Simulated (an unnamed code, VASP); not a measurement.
## One calculation of TiAl3, two programs

```
CELL_PARAMETERS angstrom
0.00000 -3.94834 0.00000
0.00000 0.00000 -3.94834
11.84503 -1.64528 1.64528
ATOMIC_POSITIONS crystal
Ti 0.96528 0.03472 0.08333
Ti 0.82637 0.17362 0.41667
Ti 0.68748 0.31252 0.75000
Al 0.11803 0.38198 0.91667
Al 0.39582 0.10418 0.25000
Al 0.25693 0.24308 0.58333
Al 0.61802 0.88197 0.91667
Al 0.89582 0.60418 0.25000
Al 0.75692 0.74308 0.58333
Al 0.18748 0.81253 0.75000
Al 0.46527 0.53473 0.08333
Al 0.32638 0.67363 0.41667
```

Alike in both runs: task single point; functional PBEsol; k mesh 12 × 12 × 4; occupations gaussian, width 0.15 eV; no spin polarisation.

```csv
,VASP,unnamed code
version,VASP 6.6.1,unnamed code
potentials or method,"VASP PAW PBE potentials, release 64 (Ti_sv, Al)","scalar-relativistic, plane waves, PAW"
plane-wave cutoff (eV),500,420
valence electrons in the cell,63,63
```

The unnamed code gave:

| Property | Result |
| --- | --- |
| gap on the k mesh at the Fermi level (eV) | none |
| pressure (GPa) | 1.5 |
| traceless stress, the component that is largest in VASP (GPa) | 5.84 |
| rms of the force components (eV/Å) | 0.530 |

Question: Estimate VASP's values.

Answer: gap on the k mesh at the Fermi level (eV): none; pressure (GPa): 1.6; traceless stress, the component that is largest in VASP (GPa): 5.84; rms of the force components (eV/Å): 0.530.

VASP's potentials were made for PBE, not for PBEsol. Atom by atom the forces differ by 0.001 eV/Å (rms over components). A gap of «none» marks a metal or a gap that the smearing closes.

How long it took:

|  | VASP | unnamed code |
| --- | --- | --- |
| wall time | not given | 67 s |
| run on | 1 core | 2 threads |
| processor | virtual AMD Turin | Arm Neoverse V1 |
| launch command | `mpirun -np 1 vasp_std > vasp.out` | `dft run input.yaml --threads 2 --pin off --max-ram 5120MiB --backend cpu --events-out ev --progress --plain --runs-dir out` |

Each run was timed once on a shared host, so it is rough. A time includes anything else that the run computed. The unnamed code was a development build. These times show the scale of the cost.
